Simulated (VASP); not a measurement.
# NaI (I4mm) in VASP: further runs

NaI is run at these levels: r2SCAN, PBE; tasks: single point.

Everything below comes from runs of VASP 6.6.1. Logs are shortened: lines on timing, memory, paths and dates and some standing lists are left out, and cuts for length are marked.

**1. The cell of the first run**

Symmetry: I4mm, No. 107, tetragonal system. The conventional cell has a = 4.577 Å, b = 4.577 Å, c = 6.408 Å, α = 90.00°, β = 90.00°, γ = 90.00°. I (site symmetry 4mm) has 6 Na at 3.12 to 3.28 Å within 4.1 Å. Na (site symmetry 4mm) has 6 I at 3.12 to 3.28 Å within 4.1 Å.

**2. Single point, r2SCAN (last atom moved by 0.08 Å along z, cell strained by -1.0% along z)**

File INCAR:

```
SYSTEM = NaI
METAGGA = R2SCAN
ISMEAR = 0
SIGMA = 0.03
LWAVE = .False.
LCHARG = .False.
ISIF = 2
PREC = Accurate
LASPH = .True.
LREAL = .False.
ALGO = Normal
EDIFF = 1E-7
NELM = 120
GGA_COMPAT = .False.
ENCUT = 650
EFERMI = MIDGAP
LMIXTAU = .True.
```

File KPOINTS:

```
Automatic mesh
0
Gamma
  12 12 12
  0 0 0
```

File POSCAR:

```
NaI
1.0
    0.0000000000      3.2364000000      3.2040360000
    3.2364000000      0.0000000000      3.2040360000
    3.2364000000      3.2364000000      0.0000000000
I Na
1 1
Direct
    0.5000000000      0.5000000000      0.5000000000
    0.0123594100      0.0123594100     -0.0123594100
```

Potentials or basis: VASP PAW PBE potentials, release 64 (I, Na_pv).

On the command line:

```console
> cat potpaw_PBE.64/I/POTCAR potpaw_PBE.64/Na_pv/POTCAR > POTCAR
> mpirun -np 1 vasp_std > vasp.out
```

OUTCAR:

```text
SYSTEM = NaI
   METAGGA = R2SCAN
   ISMEAR = 0
   ISIF = 2
   PREC = Accurate
   LASPH = .True.
   LREAL = .False.
   EDIFF = 1E-7
   NELM = 120
   ENCUT = 650
   EFERMI = MIDGAP

 ion  position               nearest neighbor table
   1  0.500  0.500  0.500-   2 3.12
   2  0.012  0.012  0.988-   1 3.12

  LATTYP: Found a body centered tetragonal cell.
 ALAT       =     4.5769607733
 C/A-ratio  =     1.4000714267

  Lattice vectors:

 A1 = (   0.0000000000,  -3.2364000000,  -3.2040360000)
 A2 = (   0.0000000000,   3.2364000000,  -3.2040360000)
 A3 = (   3.2364000000,   0.0000000000,   3.2040360000)

Analysis of symmetry for initial positions (statically):
=====================================================================
 Subroutine PRICEL returns:
 Original cell was already a primitive cell.

 Routine SETGRP: Setting up the symmetry group for a
 body centered tetragonal supercell.

 Subroutine GETGRP returns: Found  8 space group operations
 (whereof  8 operations were pure point group operations)
 out of a pool of 16 trial point group operations.

The static configuration has the point symmetry C_4v.

Analysis of symmetry for dynamics (positions and initial velocities):
=====================================================================
 Subroutine PRICEL returns:
 Original cell was already a primitive cell.

 Routine SETGRP: Setting up the symmetry group for a
 body centered tetragonal supercell.

 Subroutine GETGRP returns: Found  8 space group operations
 (whereof  8 operations were pure point group operations)
 out of a pool of 16 trial point group operations.

The dynamic configuration has the point symmetry C_4v.

 Subroutine INISYM returns: Found  8 space group operations
 (whereof  8 operations are pure point group operations),
 and found     1 'primitive' translations

----------------------------------------------------------------------------------------

                                     Primitive cell

  volume of cell :      67.1200

  direct lattice vectors                    reciprocal lattice vectors
     0.000000000  3.236400000  3.204036000    -0.154492646  0.154492646  0.156053178
     3.236400000  0.000000000  3.204036000     0.154492646 -0.154492646  0.156053178
     3.236400000  3.236400000  0.000000000     0.154492646  0.154492646 -0.156053178

  length of vectors
     4.554133469  4.554133469  4.576960773     0.268493109  0.268493109  0.268493109

  position of ions in fractional coordinates (direct lattice)
     0.500000000  0.500000000  0.500000000
     0.012359410  0.012359410  0.987640590

  ion indices of the primitive-cell ions
   primitive index   ion index
                 1           1
                 2           2

----------------------------------------------------------------------------------------

 KPOINTS: Automatic mesh

Automatic generation of k-mesh.
 Grid dimensions read from file:
 generate k-points for:   12   12   12

 Generating k-lattice:

  Cartesian coordinates                     Fractional coordinates (reciprocal lattice)
    -0.012874387  0.012874387  0.013004431     0.083333333  0.000000000  0.000000000
     0.012874387 -0.012874387  0.013004431     0.000000000  0.083333333  0.000000000
     0.012874387  0.012874387 -0.013004431     0.000000000  0.000000000  0.083333333

  Length of vectors
     0.022374426  0.022374426  0.022374426

  Shift w.r.t. Gamma in fractional coordinates (k-lattice)
     0.000000000  0.000000000  0.000000000

 Subroutine IBZKPT returns following result:
 ===========================================

 Found    163 irreducible k-points:

 Following reciprocal coordinates:
            Coordinates               Weight
  0.000000  0.000000  0.000000      1.000000
  0.083333  0.000000  0.000000      8.000000
  0.166667 -0.000000  0.000000      8.000000
  0.250000 -0.000000  0.000000      8.000000
  0.333333 -0.000000  0.000000      8.000000
  0.416667 -0.000000  0.000000      8.000000
[... 16 lines left out ...]
  0.500000  0.166667  0.000000      8.000000
 -0.416667  0.166667  0.000000      8.000000
 [... further k-points ...]
   k-points           NKPTS =    163   k-points in BZ     NKDIM =    163   number of bands    NBANDS=     11
   number of dos      NEDOS =    301   number of ions     NIONS =      2
   total plane-waves  NPLWV =  64000
   dimension x,y,z NGX =    40 NGY =   40 NGZ =   40
   dimension x,y,z NGXF=    80 NGYF=   80 NGZF=   80
   ions per type =               1   1
   NGX,Y,Z   is equivalent  to a cutoff of  14.60, 14.60, 14.53 a.u.
   NGXF,Y,Z  is equivalent  to a cutoff of  29.20, 29.20, 29.06 a.u.
 SYSTEM =  NaI
   PREC   = accura    normal or accurate (medium, high low for compatibility)
   ISTART =      0    job   : 0-new  1-cont  2-samecut
   ICHARG =      2    charge: 1-file 2-atom 10-const
   ISPIN  =      1    spin polarized calculation?
   LNONCOLLINEAR =      F non collinear calculations
   LSORBIT =      F    spin-orbit coupling
   LASPH  =      T    aspherical Exc in radial PAW
   ENCUT  =  650.0 eV  47.77 Ry    6.91 a.u.   9.47  9.47  9.51*2*pi/ulx,y,z
   NELM   =    120;   NELMIN=  2; NELMDL= -5     # of ELM steps
   EDIFF  = 0.1E-06   stopping-criterion for ELM
   LREAL  =      F    real-space projection
   EDIFFG = 0.1E-05   stopping-criterion for IOM
   NSW    =      0    number of steps for IOM
   IBRION =     -1    ionic relax: 0-MD 1-quasi-New 2-CG
   NFREE  =      0    steps in history (QN), initial steepest desc. (CG)
   ISIF   =      2    stress and relaxation
   ISYM   =      2    0-nonsym 1-usesym 2-fastsym
   POTIM  = 0.5000    time-step for ionic-motion
   TEBEG  =    0.0;   TEEND  =   0.0 temperature during run

   SCALEE = 1.0000    scale energy and forces
   PSTRESS=    0.0 pullay stress
   NELECT =      14.0000    total number of electrons
   NUPDOWN=      -1.0000    fix difference up-down
   EMIN   =  10.00;   EMAX   =-10.00  energy-range for DOS
   EFERMI =   0.00;   METHOD = MIDGAP
   ISMEAR =     0;   SIGMA  =   0.03  broadening in eV -4-tet -1-fermi 0-gaus
   EFERMI_NEDOS =   21; number of points for ismear=-14 and -15
   IALGO  =     38    algorithm
   IMIX   =      4    mixing-type and parameters
     AMIX     =   0.40;   BMIX     =  1.00
     AMIX_MAG =   1.60;   BMIX_MAG =  1.00
  volume/ion in A,a.u.               =      33.56       226.47
  Fermi-wavevector in a.u.,A,eV,Ry     =   0.970883  1.834703 12.825041  0.942614
  Thomas-Fermi vector in A             =   2.101055
   LORBIT       =      0    0 simple, 1 ext, 2 COOP (PROOUT), +10 PAW based schemes
   METAGGA = R2SCAN    functional components
   LHFCALC =     F    Hartree Fock is set to
   AEXX    =    0.0000 exact exchange contribution
   IVDW    =     0    specifies the selected vdW correction
   LEPSILON=     F    determine dielectric tensor
   LRPA    =     F    only Hartree local field effects (RPA)

   CSHIFT  =0.1000    complex shift for real part using Kramers Kronig

   OMEGAMAX=  -1.0    maximum frequency
 non-spin polarized calculation
 Gauss-broadening in eV      SIGMA  =   0.03
  energy-cutoff  :      650.00
  volume of cell :       67.12
 maximum number of plane-waves:      2565
 NGX is ok and might be reduce to    40

 number of electron      13.9999997 magnetization

 Free energy of the ion-electron system (eV)
  ---------------------------------------------------
  ext. energy  EPLUGINS =         0.00000000
  ---------------------------------------------------
  free energy    TOTEN  =       -31.08479340 eV

  energy without entropy =      -31.08479340  energy(sigma->0) =      -31.08479340

 E-fermi :   2.7872     XC(G=0):  -8.1103

 val. band max:        0.5536919826   @ k =   0.0000   0.0000   0.0000
 cond. band min:       5.0206537694   @ k =   0.0000   0.0000   0.0000
 fundamental gap:      4.4669617868
 Fermi energy:         2.7871728760

 k-point     1 :       0.0000    0.0000    0.0000
  band No.  band energies     occupation
      1     -22.6901      2.00000
      2     -22.6901      2.00000
      3     -22.6897      2.00000
      4     -10.8227      2.00000
      5       0.5394      2.00000
      6       0.5537      2.00000
      7       0.5537      2.00000
      8       5.0207      0.00000
      9       9.0034      0.00000
     10       9.0034      0.00000
     11       9.0716      0.00000

 k-point     2 :       0.0833    0.0000    0.0000
  band No.  band energies     occupation
      1     -22.6904      2.00000
      2     -22.6901      2.00000
      3     -22.6898      2.00000
      4     -10.8014      2.00000
      5       0.3329      2.00000
      6       0.5235      2.00000
      7       0.5306      2.00000
      8       5.2670      0.00000
      9       8.8228      0.00000
     10       9.0884      0.00000
     11       9.1374      0.00000

 k-point     3 :       0.1667   -0.0000    0.0000
  band No.  band energies     occupation
      1     -22.6913      2.00000
      2     -22.6901      2.00000
      3     -22.6899      2.00000
      4     -10.7420      2.00000
      5      -0.1717      2.00000
      6       0.4670      2.00000
      7       0.4693      2.00000
      8       5.8052      0.00000
      9       8.5713      0.00000
     10       9.2172      0.00000
     11       9.2797      0.00000

 k-point     4 :       0.2500   -0.0000    0.0000
  band No.  band energies     occupation
      1     -22.6926      2.00000
      2     -22.6902      2.00000
      3     -22.6899      2.00000
      4     -10.6581      2.00000
      5      -0.7417      2.00000
      6       0.3887      2.00000
      7       0.3930      2.00000
      8       6.2218      0.00000
      9       8.7281      0.00000
     10       9.0909      0.00000
     11       9.1777      0.00000

 k-point     5 :       0.3333   -0.0000    0.0000
  band No.  band energies     occupation
      1     -22.6939      2.00000
      2     -22.6903      2.00000
      3     -22.6900      2.00000
      4     -10.5707      2.00000
      5      -1.2317      2.00000
      6       0.3116      2.00000
      7       0.3221      2.00000
      8       6.3152      0.00000
      9       8.8389      0.00000
     10       8.9238      0.00000
     11       9.4020      0.00000
[... 211 lines left out ...]
 k-point    21 :       0.3333    0.1667    0.0000
  band No.  band energies     occupation
      1     -22.6930      2.00000
      2     -22.6908      2.00000
      3     -22.6905      2.00000
      4     -10.5749      2.00000
      5      -0.9454      2.00000
      6       0.1229      2.00000
      7       0.1503      2.00000
      8       6.7852      0.00000
      9       7.9306      0.00000
     10       8.5419      0.00000
     11       9.7141      0.00000

 k-point    22 :       0.4167    0.1667    0.0000
  band No.  band energies     occupation
      1     -22.6940      2.00000
      2     -22.6908      2.00000
      3     -22.6906      2.00000
      4     -10.5028      2.00000
      5      -1.2813      2.00000
      6      -0.0135      2.00000
      7       0.1060      2.00000
      8       6.8073      0.00000
      9       8.1005      0.00000
     10       8.7690      0.00000
     11       9.4358      0.00000

 k-point    23 :       0.5000    0.1667    0.0000
  band No.  band energies     occupation
      1     -22.6946      2.00000
      2     -22.6908      2.00000
      3     -22.6907      2.00000
      4     -10.4569      2.00000
      5      -1.4734      2.00000
      6      -0.1359      2.00000
      7       0.1067      2.00000
      8       6.8240      0.00000
      9       7.9798      0.00000
     10       9.2064      0.00000
     11       9.5563      0.00000

 k-point    24 :      -0.4167    0.1667    0.0000
  band No.  band energies     occupation
      1     -22.6946      2.00000
      2     -22.6909      2.00000
      3     -22.6906      2.00000
      4     -10.4514      2.00000
      5      -1.4889      2.00000
      6      -0.2116      2.00000
      7       0.1522      2.00000
      8       6.9056      0.00000
      9       7.9667      0.00000
     10       9.0825      0.00000
     11       9.9310      0.00000

 [... further k-points ...]

------------------------ aborting loop because EDIFF is reached ----------------------------------------

  FORCE on cell =-STRESS in cart. coord.  units (eV):
  Direction    XX          YY          ZZ          XY          YZ          ZX
  --------------------------------------------------------------------------------------
  -------------------------------------------------------------------------------------
  Total       -0.0654798     -0.0654798      0.1092370      0.0000000      0.0000000      0.0000000
  in kB       -1.5630260     -1.5630260      2.6075255      0.0000000      0.0000000      0.0000000
  external PRESSURE =      -0.1728422 kB  Pullay stress =       0.0000000 kB

 VOLUME and BASIS-vectors are now :
 -----------------------------------------------------------------------------
  energy-cutoff  :      650.00
  volume of cell :       67.12
      direct lattice vectors                 reciprocal lattice vectors
     0.000000000  3.236400000  3.204036000    -0.154492646  0.154492646  0.156053178
     3.236400000  0.000000000  3.204036000     0.154492646 -0.154492646  0.156053178
     3.236400000  3.236400000  0.000000000     0.154492646  0.154492646 -0.156053178

 POSITION                                       TOTAL-FORCE (eV/Angst)
 -----------------------------------------------------------------------------------
      3.23640      3.23640      3.20404         0.000000      0.000000      0.090854
      3.23640      3.23640      0.07920         0.000000      0.000000     -0.090854
 -----------------------------------------------------------------------------------
    total drift:                               -0.000000     -0.000000      0.000571

  FREE ENERGIE OF THE ION-ELECTRON SYSTEM (eV)
  ---------------------------------------------------
  free  energy   TOTEN  =       -31.0847934016 eV

  energy  without entropy=      -31.0847934016  energy(sigma->0) =      -31.08479340
```

It took 8.4 min on 1 thread of Intel Xeon 6975P-C (Granite Rapids), shared host; peak memory 0.38 GiB.

What came out:

- Free energy: -31.0848 eV
- Pressure: 0.0 GPa
- Largest force: 0.091 eV/Å
- Band gap on the k mesh: 4.47 eV

Forces in eV/Å, atoms in the order of the input:
```
I    0.000  0.000  0.091
Na   0.000  0.000 -0.091
```

Stress tensor (GPa, compression positive):
```
-0.16  0.00  0.00
 0.00 -0.16  0.00
 0.00  0.00  0.26
```

Levels at points of the mesh, in eV from the valence-band top:
```
           k point  band 4  band 5  band 6  band 7  band 8  band 9  band 10  band 11
(0.00, 0.00, 0.00)  -11.38   -0.01    0.00    0.00    4.47    8.45     8.45     8.52
(0.50, 0.00, 0.00)  -11.03   -2.22   -0.32   -0.30    5.69    8.03     8.12     9.85
(0.50, 0.50, 0.00)  -10.94   -1.97   -0.79   -0.79    5.22    5.98    10.84    12.21
(0.50, 0.00, 0.50)  -10.95   -1.97   -0.79   -0.75    5.24    6.01    10.77    12.19
```

Caveat: the cell differs from its parent crystal (last atom moved by 0.08 Å along z, cell strained by -1.0% along z); the PAW data sets were made with another functional, which shifts forces and pressure a little; spin-orbit coupling is left out, which moves the levels of the heavy elements.

**3. Single point, PBE, non-collinear spin, zero start, spin-orbit coupling (last atom moved by 0.04 Å along z, cell strained by +1.5% along z)**

File INCAR:

```
SYSTEM = NaI
GGA = PE
LSORBIT = .True.
MAGMOM = 0 0 0 0 0 0
LORBIT = 11
ISMEAR = 0
SIGMA = 0.03
LWAVE = .False.
LCHARG = .False.
ISIF = 2
PREC = Accurate
LASPH = .True.
LREAL = .False.
ALGO = Normal
EDIFF = 1E-6
NELM = 200
GGA_COMPAT = .False.
ENCUT = 340
EFERMI = MIDGAP
NBANDS = 34
```

File KPOINTS:

```
Automatic mesh
0
Gamma
  6 6 6
  0 0 0
```

File POSCAR:

```
NaI
1.0
    0.0000000000      3.2364000000      3.2849460000
    3.2364000000      0.0000000000      3.2849460000
    3.2364000000      3.2364000000      0.0000000000
I Na
1 1
Direct
    0.5000000000      0.5000000000      0.5000000000
    0.0061797100      0.0061797100     -0.0061797100
```

Potentials or basis: VASP PAW PBE potentials, release 64 (I, Na_pv).

On the command line:

```console
> cat potpaw_PBE.64/I/POTCAR potpaw_PBE.64/Na_pv/POTCAR > POTCAR
> mpirun -np 1 vasp_ncl > vasp.out
```

Run time: 56 s. Hardware: 1 thread of AMD EPYC 9R45 (Zen 5), shared host; peak memory 0.25 GiB.

It converged, with:

| Item | Value |
| --- | --- |
| Free energy | -5.5091 eV |
| Pressure | 0.2 GPa |
| Largest force | 0.027 eV/Å |
| Net moment | 0.00 μB per cell |
| Valence electrons inside the program's atomic spheres | I 4.35; Na 6.01 |

Forces on the atoms (eV/Å):
```
I    0.000  0.000  0.027
Na   0.000  0.000 -0.027
```

Stress tensor (GPa, compression positive):
```
 0.29  0.00  0.00
 0.00  0.29  0.00
 0.00  0.00 -0.03
```

Moments on the atoms (μB; x, y, z):
```
I   0.00 0.00 0.00
Na  0.00 0.00 0.00
```

Caveat: the cell differs from its parent crystal (last atom moved by 0.04 Å along z, cell strained by +1.5% along z).

**4. Single point, PBE, non-collinear spin, zero start, spin-orbit coupling (last atom moved by 0.04 Å along z, cell strained by +1.5% along z)**

Edit INCAR of step 3 so:

```diff
@@ -14,7 +14,7 @@
 ALGO = Normal
-EDIFF = 1E-6
+EDIFF = 1E-8
 NELM = 200
 GGA_COMPAT = .False.
-ENCUT = 340
+ENCUT = 590
 EFERMI = MIDGAP
-NBANDS = 34
+NBANDS = 54
```

File KPOINTS:

```
Automatic mesh
0
Gamma
  9 9 9
  0 0 0
```

POSCAR is that of step 3.

On the command line:

```console
> cat potpaw_PBE.64/I/POTCAR potpaw_PBE.64/Na_pv/POTCAR > POTCAR
> mpirun -np 1 vasp_ncl > vasp.out
```

It took 16 min on 1 thread of AMD EPYC 9R45 (Zen 5), shared host; peak memory 0.94 GiB.

It converged, with:

* Free energy: -5.5091 eV
* Pressure: 0.2 GPa
* Largest force: 0.027 eV/Å
* Net moment: 0.00 μB per cell
* Valence electrons inside the program's atomic spheres: I 4.35; Na 6.01

Forces in eV/Å, atoms in the order of the input:
```
I    0.000  0.000  0.027
Na   0.000  0.000 -0.027
```

Stress tensor (GPa, compression positive):
```
0.33 0.00 0.00
0.00 0.33 0.00
0.00 0.00 0.02
```

Moments on the atoms (μB; x, y, z):
```
I   0.00 0.00 0.00
Na  0.00 0.00 0.00
```

Caveat: the cell differs from its parent crystal (last atom moved by 0.04 Å along z, cell strained by +1.5% along z).

**5. Overview**

```csv
level,spin,cell,k mesh,cutoff (eV),tolerance level,purpose,pressure (GPa),moment (μB),largest force (eV/Å)
r2SCAN,off,"a = 4.554, b = 4.554, c = 4.577 Å, angles 59.8, 59.8, 60.3°, 2 atoms, atomic positions A",12 × 12 × 12,650,standard,forces,0.0,-,0.09
PBE,"non-collinear, zero start, SOC","a = 4.611, b = 4.611, c = 4.577 Å, angles 60.2, 60.2, 59.5°, 2 atoms, atomic positions B",6 × 6 × 6,340,screening,energy,0.2,0.00,0.03
PBE,"non-collinear, zero start, SOC","a = 4.611, b = 4.611, c = 4.577 Å, angles 60.2, 60.2, 59.5°, 2 atoms, atomic positions B",9 × 9 × 9,590,screening,energy,0.2,0.00,0.03
```

Alike in all rows: task single point; potentials or basis VASP PAW PBE potentials, release 64 (I, Na_pv); smearing gaussian 0.03 eV.

Caveats: the PAW data sets were made with another functional, which shifts forces and pressure a little (at least some runs); spin-orbit coupling is left out, which moves the levels of the heavy elements (at least some runs).

Absolute energies hang on the potentials; compare differences alone.
